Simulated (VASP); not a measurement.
A run of VASP 6.6.1 is set up as follows.

The input INCAR:

```
SYSTEM = Cd2SO
ALGO = Normal
EDIFF = 1E-7
EDIFFG = -0.08
ENCUT = 600
GGA = PE
GGA_COMPAT = .False.
IBRION = 2
ISIF = 3
ISMEAR = 0
LASPH = .True.
LCHARG = .False.
LREAL = .False.
LWAVE = .False.
NELM = 120
NELMIN = 4
NSW = 36
PREC = Accurate
SIGMA = 0.15
```

KPOINTS

```
k-points
0
Gamma
  4 4 3
  0 0 0
```

File POSCAR:

```
Cd2SO
1.0
    3.7900000000      0.0000000000      0.0000000000
   -1.8950000000      3.2822362800      0.0000000000
    0.0000000000      0.0000000000      6.1900000000
Cd S O
2 1 1
Direct
    0.0000000000      0.0000000000      0.5200000000
    0.6666666700      0.3333333300      0.0000000000
    0.6666666700      0.3333333300      0.4000000000
    0.0000000000      0.0000000000      0.8800000000
```

Potentials or basis: VASP PAW PBE potentials, release 64 (Cd, S, O).

The run is started by

```console
$ cat potpaw_PBE.64/Cd/POTCAR potpaw_PBE.64/S/POTCAR potpaw_PBE.64/O/POTCAR > POTCAR
$ mpirun -np 1 vasp_std > vasp.out
```

(1) Predict the band gap on the k mesh.

(2) Estimate the space group after relaxing (to 0.1 Å).

## Answers

(1) zero (filled and empty bands touch).

(2) P3m1 (No. 156).

Caveat: the k points lie up to 0.46 Å⁻¹ apart in the final cell; semilocal functionals underestimate gaps, and a narrow one can read as zero.

Time and hardware: the PBE cell relaxation behind this (4 atoms in its input) took 3 min (wall time) on one MPI rank of Intel Xeon 8481C. The host was shared with other jobs, which can slow a run.
